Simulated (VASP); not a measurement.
# InP in VASP: further runs

InP is run at these levels: PBEsol; tasks: single point, relaxation of the atoms.

All numbers are computed with VASP 6.6.1; they aren't measurements. Logs are shortened: lines on timing, memory, paths and dates and some standing lists are left out, and cuts for length are marked.

## Step 1: The cell of the first run

The cell holds a slab with vacuum, 8 atoms: a = 4.157 Å, b = 4.157 Å, c = 25.287 Å, α = 90.00°, β = 90.00°, γ = 90.00°.

## Step 2: Single point, PBEsol

INCAR

```
SYSTEM = InP
ALGO     = Normal         ! electronic algorithm
DIPOL    = 0.5 0.5 0.500
EDIFF    = 1E-6           ! SCF threshold, eV
ENCUT    = 520            ! plane-wave cutoff, eV
GGA      = PS             ! functional
IDIPOL   = 3            
ISIF     = 2              ! what is computed and relaxed
ISMEAR   = 0              ! smearing method
LASPH    = .TRUE.         ! aspherical terms in the spheres
LCHARG   = .TRUE.         ! write CHGCAR
LDIPOL   = .TRUE.       
LELF     = .TRUE.         ! ELF
LREAL    = .FALSE.        ! projectors in reciprocal space
LVACPOTAV= .TRUE.       
LVHAR    = .TRUE.       
LWAVE    = .FALSE.        ! write WAVECAR
NBANDS   = 46             ! bands
NELM     = 100            ! most SCF steps
PREC     = Accurate       ! precision mode
SIGMA    = 0.05           ! smearing width, eV
```

KPOINTS

```
k-points
0
G
  8 8 1
  0 0 0
```

POSCAR

```
InP
1.0
    4.1565024009      0.0000000000      0.0000000000
    0.0000000000      4.1565024009      0.0000000000
    0.0000000000      0.0000000000     25.2868186180
P In
4 4
Direct
    0.0000000000      0.5000000000      0.2965972159
    0.5000000000      0.0000000000      0.4128273782
    0.0000000000      0.5000000000      0.5290575406
    0.5000000000      0.0000000000      0.6452877030
    0.5000000000      0.5000000000      0.3547122970
    0.0000000000      0.0000000000      0.4709424594
    0.5000000000      0.5000000000      0.5871726218
    0.0000000000      0.0000000000      0.7034027841
```

Potentials or basis: VASP PAW PBE potentials, release 64 (P, In_d).

On the command line:

```sh
> cat potpaw_PBE.64/P/POTCAR potpaw_PBE.64/In_d/POTCAR > POTCAR
> mpirun -np 1 vasp_std > vasp.out
```

OUTCAR:

```text
SYSTEM = InP
   EDIFF = 1E-6
   ENCUT = 520
   GGA = PS
   ISIF = 2
   ISMEAR = 0
   LASPH = .TRUE.
   LREAL = .FALSE.
   NELM = 100
   PREC = Accurate

 ion  position               nearest neighbor table
   1  0.000  0.500  0.297-   5 2.55   5 2.55
   2  0.500  0.000  0.413-   5 2.55   6 2.55   5 2.55   6 2.55
   3  0.000  0.500  0.529-   6 2.55   7 2.55   6 2.55   7 2.55
   4  0.500  0.000  0.645-   8 2.55   8 2.55   7 2.55   7 2.55
   5  0.500  0.500  0.355-   1 2.55   1 2.55   2 2.55   2 2.55
   6  0.000  0.000  0.471-   2 2.55   3 2.55   3 2.55   2 2.55
   7  0.500  0.500  0.587-   3 2.55   4 2.55   4 2.55   3 2.55
   8  0.000  0.000  0.703-   4 2.55   4 2.55

  LATTYP: Found a simple tetragonal cell.
 ALAT       =     4.1565024009
 C/A-ratio  =     6.0836771350

  Lattice vectors:

 A1 = (   4.1565024009,   0.0000000000,   0.0000000000)
 A2 = (   0.0000000000,   4.1565024009,   0.0000000000)
 A3 = (   0.0000000000,   0.0000000000,  25.2868186180)

Analysis of symmetry for initial positions (statically):
=====================================================================
 Subroutine PRICEL returns:
 Original cell was already a primitive cell.

 Routine SETGRP: Setting up the symmetry group for a
 simple tetragonal supercell.

 Subroutine GETGRP returns: Found  4 space group operations
 (whereof  4 operations were pure point group operations)
 out of a pool of 16 trial point group operations.

The static configuration has the point symmetry C_2v.

Analysis of symmetry for dynamics (positions and initial velocities):
=====================================================================
 Subroutine PRICEL returns:
 Original cell was already a primitive cell.

 Routine SETGRP: Setting up the symmetry group for a
 simple tetragonal supercell.

 Subroutine GETGRP returns: Found  4 space group operations
 (whereof  4 operations were pure point group operations)
 out of a pool of 16 trial point group operations.

The dynamic configuration has the point symmetry C_2v.

 Subroutine INISYM returns: Found  4 space group operations
 (whereof  4 operations are pure point group operations),
 and found     1 'primitive' translations

----------------------------------------------------------------------------------------

                                     Primitive cell

[... 107 lines left out ...]
   ISIF   =      2    stress and relaxation
   ISYM   =      2    0-nonsym 1-usesym 2-fastsym
   POTIM  = 0.5000    time-step for ionic-motion
   TEBEG  =    0.0;   TEEND  =   0.0 temperature during run
   PSTRESS=    0.0 pullay stress
   NELECT =      72.0000    total number of electrons
   NUPDOWN=      -1.0000    fix difference up-down
   EMIN   =  10.00;   EMAX   =-10.00  energy-range for DOS
   EFERMI =   0.00;   METHOD = LEGACY
   ISMEAR =     0;   SIGMA  =   0.05  broadening in eV -4-tet -1-fermi 0-gaus
   EFERMI_NEDOS =   21; number of points for ismear=-14 and -15
   IALGO  =     38    algorithm
   IMIX   =      4    mixing-type and parameters
     AMIX     =   0.40;   BMIX     =  1.00
     AMIX_MAG =   1.60;   BMIX_MAG =  1.00
  volume/ion in A,a.u.               =      54.61       368.52
  Fermi-wavevector in a.u.,A,eV,Ry     =   0.897571  1.696164 10.961317  0.805634
  Thomas-Fermi vector in A             =   2.020172
   LORBIT       =      0    0 simple, 1 ext, 2 COOP (PROOUT), +10 PAW based schemes
   GGA     = PS    functional components
   LHFCALC =     F    Hartree Fock is set to
   AEXX    =    0.0000 exact exchange contribution
   IVDW    =     0    specifies the selected vdW correction
   LEPSILON=     F    determine dielectric tensor
   LRPA    =     F    only Hartree local field effects (RPA)
 non-spin polarized calculation
 Gauss-broadening in eV      SIGMA  =   0.05
  energy-cutoff  :      520.00
  volume of cell :      436.87
 maximum number of plane-waves:     11800
   NGX = 15   NGY = 15   NGZ = 95

 number of electron      71.9999995 magnetization

 dipolmoment           0.000000      0.000000     -0.152475 electrons x Angstroem

 Free energy of the ion-electron system (eV)
  ---------------------------------------------------
  ext. energy  EPLUGINS =         0.00000000
  ---------------------------------------------------
  free energy    TOTEN  =       -32.84695357 eV

  energy without entropy =      -32.83730293  energy(sigma->0) =      -32.84212825

 E-fermi :  -0.4985     XC(G=0):  -5.0982

 val. band max:       -0.5032468222   @ k =   0.0000   0.0000   0.0000
 cond. band min:      -0.4848554432   @ k =   0.0000   0.1250   0.0000
 fundamental gap:      0.0183913790
 Fermi energy:        -0.4985479795

 k-point     1 :       0.0000    0.0000    0.0000
  band No.  band energies     occupation
      1     -15.0987      2.00000
      2     -14.9512      2.00000
      3     -14.9342      2.00000
      4     -14.9140      2.00000
      5     -14.8636      2.00000
      6     -14.8086      2.00000
[... 1165 lines left out ...]
     45       3.9318      0.00000
     46       4.3916      0.00000

 [... further k-points ...]

------------------------ aborting loop because EDIFF is reached ----------------------------------------

  FORCE on cell =-STRESS in cart. coord.  units (eV):
  Direction    XX          YY          ZZ          XY          YZ          ZX
  --------------------------------------------------------------------------------------
  -------------------------------------------------------------------------------------
  Total       -0.3968827     -1.4003953      0.8144641      0.0000000      0.0000000      0.0000000
  in kB       -1.4555345     -5.1358336      2.9869796      0.0000000      0.0000000      0.0000000
  external PRESSURE =      -1.2014628 kB  Pullay stress =       0.0000000 kB

 VOLUME and BASIS-vectors are now :
 -----------------------------------------------------------------------------
  energy-cutoff  :      520.00
  volume of cell :      436.87
      direct lattice vectors                 reciprocal lattice vectors
     4.156502401  0.000000000  0.000000000     0.240586893  0.000000000  0.000000000
     0.000000000  4.156502401  0.000000000     0.000000000  0.240586893  0.000000000
     0.000000000  0.000000000 25.286818618     0.000000000  0.000000000  0.039546295

 POSITION                                       TOTAL-FORCE (eV/Angst)
 -----------------------------------------------------------------------------------
      0.00000      2.07825      7.50000         0.000000      0.000000      0.212029
      2.07825      0.00000     10.43909         0.000000      0.000000      0.438693
      0.00000      2.07825     13.37818         0.000000      0.000000      0.226106
      2.07825      0.00000     16.31727         0.000000      0.000000     -0.292007
      2.07825      2.07825      8.96955         0.000000      0.000000     -0.478575
      0.00000      0.00000     11.90864         0.000000      0.000000     -0.312724
      2.07825      2.07825     14.84773         0.000000      0.000000     -0.266349
      0.00000      0.00000     17.78682         0.000000      0.000000      0.472827
 -----------------------------------------------------------------------------------
    total drift:                                0.000000     -0.000000     -0.000029

  FREE ENERGIE OF THE ION-ELECTRON SYSTEM (eV)
  ---------------------------------------------------
  free  energy   TOTEN  =       -32.8469535656 eV

  energy  without entropy=      -32.8373029312  energy(sigma->0) =      -32.84212825

 vacuum level on the upper side and lower side of the slab         4.074         5.675
```

Wall time 10 min (1 thread of Intel Xeon 6975P-C (Granite Rapids), shared host); peak memory 0.66 GiB.

Results:

```
Free energy            : -32.8470 eV
Largest force          : 0.479 eV/Å
Band gap on the k mesh : zero (bands 36 and 37 overlap by 0.44 eV)
```

Forces on the atoms (eV/Å):
```
P    0.000  0.000  0.212
P    0.000  0.000  0.439
P    0.000  0.000  0.226
P    0.000  0.000 -0.292
In   0.000  0.000 -0.479
In   0.000  0.000 -0.313
In   0.000  0.000 -0.266
In   0.000  0.000  0.473
```

Caveat: the PAW data sets were made with another functional, which shifts forces and pressure a little; spin-orbit coupling is left out, which moves the levels of the heavy elements.

## Step 3: Single point, PBEsol

INCAR

```
SYSTEM = InP
PREC = Accurate ; ENCUT = 520
EDIFF = 1E-6 ; ISMEAR = 0
SIGMA = 0.05 ; LREAL = .FALSE.
LASPH = .TRUE. ; NELM = 80
ALGO = Normal ; ISIF = 2
LWAVE = .FALSE. ; LCHARG = .TRUE.
LDIPOL = .TRUE. ; IDIPOL = 3
DIPOL = 0.5 0.5 0.500 ; GGA = PS
LELF = .TRUE. ; LVHAR = .TRUE.
LVACPOTAV = .TRUE. ; NBANDS = 46
```

KPOINTS

```
Automatic mesh
0
G
  8 8 1
  0 0 0
```

POSCAR

```
InP
1.0
    4.1565024009      0.0000000000      0.0000000000
    0.0000000000      4.1565024009      0.0000000000
    0.0000000000      0.0000000000     25.2868186180
P In
4 4
Direct
    0.0000000000      0.5000000000      0.2968377001
    0.5000000000      0.0000000000      0.4132758794
    0.0000000000      0.5000000000      0.5289724595
    0.5000000000      0.0000000000      0.6452700022
    0.5000000000      0.5000000000      0.3526827681
    0.0000000000      0.0000000000      0.4696414422
    0.5000000000      0.5000000000      0.5863293324
    0.0000000000      0.0000000000      0.7069904160
```

Potentials or basis: VASP PAW PBE potentials, release 64 (P, In_d).

On the command line:

```sh
> cat potpaw_PBE.64/P/POTCAR potpaw_PBE.64/In_d/POTCAR > POTCAR
> mpirun -np 1 vasp_std > vasp.out
```

OUTCAR:

```text
SYSTEM = InP
   PREC = Accurate
   ENCUT = 520
   EDIFF = 1E-6
   ISMEAR = 0
   LREAL = .FALSE.
   LASPH = .TRUE.
   NELM = 80
   ISIF = 2
   GGA = PS

 ion  position               nearest neighbor table
   1  0.000  0.500  0.297-   5 2.51   5 2.51
   2  0.500  0.000  0.413-   6 2.52   6 2.52   5 2.58   5 2.58
   3  0.000  0.500  0.529-   7 2.53   7 2.53   6 2.56   6 2.56
   4  0.500  0.000  0.645-   7 2.56   7 2.56   8 2.60   8 2.60
   5  0.500  0.500  0.353-   1 2.51   1 2.51   2 2.58   2 2.58
   6  0.000  0.000  0.470-   2 2.52   2 2.52   3 2.56   3 2.56
   7  0.500  0.500  0.586-   3 2.53   3 2.53   4 2.56   4 2.56
   8  0.000  0.000  0.707-   4 2.60   4 2.60

  LATTYP: Found a simple tetragonal cell.
 ALAT       =     4.1565024009
 C/A-ratio  =     6.0836771350

  Lattice vectors:

 A1 = (   4.1565024009,   0.0000000000,   0.0000000000)
 A2 = (   0.0000000000,   4.1565024009,   0.0000000000)
 A3 = (   0.0000000000,   0.0000000000,  25.2868186180)

Analysis of symmetry for initial positions (statically):
=====================================================================
 Subroutine PRICEL returns:
 Original cell was already a primitive cell.

 Routine SETGRP: Setting up the symmetry group for a
 simple tetragonal supercell.

 Subroutine GETGRP returns: Found  4 space group operations
 (whereof  4 operations were pure point group operations)
 out of a pool of 16 trial point group operations.

The static configuration has the point symmetry C_2v.

Analysis of symmetry for dynamics (positions and initial velocities):
=====================================================================
 Subroutine PRICEL returns:
 Original cell was already a primitive cell.

 Routine SETGRP: Setting up the symmetry group for a
 simple tetragonal supercell.

 Subroutine GETGRP returns: Found  4 space group operations
[... 140 lines left out ...]
   LHFCALC =     F    Hartree Fock is set to
   AEXX    =    0.0000 exact exchange contribution
   IVDW    =     0    specifies the selected vdW correction
   LEPSILON=     F    determine dielectric tensor
   LRPA    =     F    only Hartree local field effects (RPA)
 non-spin polarized calculation
 Gauss-broadening in eV      SIGMA  =   0.05
  energy-cutoff  :      520.00
  volume of cell :      436.87
 maximum number of plane-waves:     11800
   NGX = 15   NGY = 15   NGZ = 95

 dipolmoment           0.000000      0.000000      0.011615 electrons x Angstroem

 number of electron      71.9999981 magnetization

 dipolmoment           0.000000      0.000000     -0.148306 electrons x Angstroem

 Free energy of the ion-electron system (eV)
  ---------------------------------------------------
  ext. energy  EPLUGINS =         0.00000000
  ---------------------------------------------------
  free energy    TOTEN  =       -32.89270547 eV

  energy without entropy =      -32.88360875  energy(sigma->0) =      -32.88815711

 E-fermi :  -0.5258     XC(G=0):  -5.0806

 val. band max:       -0.5437224021   @ k =  -0.1250   0.2500   0.0000
 cond. band min:      -0.4911420406   @ k =   0.0000   0.1250   0.0000
 fundamental gap:      0.0525803615
 Fermi energy:        -0.5257726157

 k-point     1 :       0.0000    0.0000    0.0000
  band No.  band energies     occupation
      1     -14.9782      2.00000
      2     -14.8261      2.00000
      3     -14.8204      2.00000
      4     -14.8008      2.00000
      5     -14.7508      2.00000
      6     -14.7448      2.00000
[... 1165 lines left out ...]
     45       3.9621      0.00000
     46       4.2655      0.00000

 [... further k-points ...]

------------------------ aborting loop because EDIFF is reached ----------------------------------------

  FORCE on cell =-STRESS in cart. coord.  units (eV):
  Direction    XX          YY          ZZ          XY          YZ          ZX
  --------------------------------------------------------------------------------------
  -------------------------------------------------------------------------------------
  Total        0.0072949     -2.3661042     -0.0364558      0.0000000      0.0000000      0.0000000
  in kB        0.0267535     -8.6774913     -0.1336988      0.0000000      0.0000000      0.0000000
  external PRESSURE =      -2.9281455 kB  Pullay stress =       0.0000000 kB

 VOLUME and BASIS-vectors are now :
 -----------------------------------------------------------------------------
  energy-cutoff  :      520.00
  volume of cell :      436.87
      direct lattice vectors                 reciprocal lattice vectors
     4.156502401  0.000000000  0.000000000     0.240586893  0.000000000  0.000000000
     0.000000000  4.156502401  0.000000000     0.000000000  0.240586893  0.000000000
     0.000000000  0.000000000 25.286818618     0.000000000  0.000000000  0.039546295

 POSITION                                       TOTAL-FORCE (eV/Angst)
 -----------------------------------------------------------------------------------
      0.00000      2.07825      7.50608         0.000000      0.000000      0.010979
      2.07825      0.00000     10.45043         0.000000      0.000000      0.012214
      0.00000      2.07825     13.37603         0.000000      0.000000     -0.002112
      2.07825      0.00000     16.31683         0.000000      0.000000      0.002129
      2.07825      2.07825      8.91823         0.000000      0.000000     -0.018710
      0.00000      0.00000     11.87574         0.000000      0.000000     -0.005248
      2.07825      2.07825     14.82640         0.000000      0.000000     -0.006110
      0.00000      0.00000     17.87754         0.000000      0.000000      0.006858
 -----------------------------------------------------------------------------------
    total drift:                                0.000000      0.000000     -0.002513

  FREE ENERGIE OF THE ION-ELECTRON SYSTEM (eV)
  ---------------------------------------------------
  free  energy   TOTEN  =       -32.8927054714 eV

  energy  without entropy=      -32.8836087510  energy(sigma->0) =      -32.88815711

 vacuum level on the upper side and lower side of the slab         4.058         5.612
```

OSZICAR:

```text
N       E                     dE             d eps       ncg     rms          rms(c)
DAV:   1     0.627244811185E+03    0.62724E+03   -0.30697E+04  2428   0.142E+03
DAV:   2     0.408053806759E+02   -0.58644E+03   -0.57302E+03  2496   0.362E+02
DAV:   3    -0.307755259575E+02   -0.71581E+02   -0.70479E+02  2764   0.164E+02
[... 29 lines left out ...]
DAV:  33    -0.328926969277E+02   -0.38574E-05   -0.10142E-06  1760   0.411E-03    0.588E-03
DAV:  34    -0.328926988772E+02   -0.19495E-05   -0.24576E-07  1582   0.266E-03    0.352E-03
DAV:  35    -0.328927034750E+02   -0.45978E-05   -0.39073E-07  1672   0.219E-03    0.169E-03
DAV:  36    -0.328927049153E+02   -0.14403E-05   -0.96291E-08  1660   0.143E-03    0.221E-03
DAV:  37    -0.328927054714E+02   -0.55610E-06   -0.29651E-08  1460   0.167E-03
   1 F= -.32892705E+02 E0= -.32888157E+02  d E =-.909672E-02
```

stdout:

```text
POSCAR found type information on POSCAR P In
 POSCAR found :  2 types and       8 ions
 scaLAPACK will be used
 -----------------------------------------------------------------------------
[... 23 lines left out ...]
|     Did not find any points to average over, which means that no vacuum     |
|     field-free region was found. Please increase the size of  your cell     |
|     in the dimension of the dipole correction to obtain accurate            |
|     workfunction values.                                                    |
|                                                                             |
 -----------------------------------------------------------------------------
```

Wall time 11 min (1 thread of Intel Xeon 6975P-C (Granite Rapids), shared host); peak memory 0.67 GiB.

What came out:

```yaml
Free_energy: -32.8927 eV
Largest_force: 0.019 eV/Å
Band_gap_on_the_k_mesh: zero (bands 36 and 37 overlap by 0.43 eV)
```

Forces in eV/Å, atoms in the order of the input:
```
P    0.000  0.000  0.011
P    0.000  0.000  0.012
P    0.000  0.000 -0.002
P    0.000  0.000  0.002
In   0.000  0.000 -0.019
In   0.000  0.000 -0.005
In   0.000  0.000 -0.006
In   0.000  0.000  0.007
```

Caveat: the PAW data sets were made with another functional, which shifts forces and pressure a little; spin-orbit coupling is left out, which moves the levels of the heavy elements.

(Part 1 of 2 ends here.)

The gap in the log of VASP goes by the Fermi energy; the results here count the filled bands.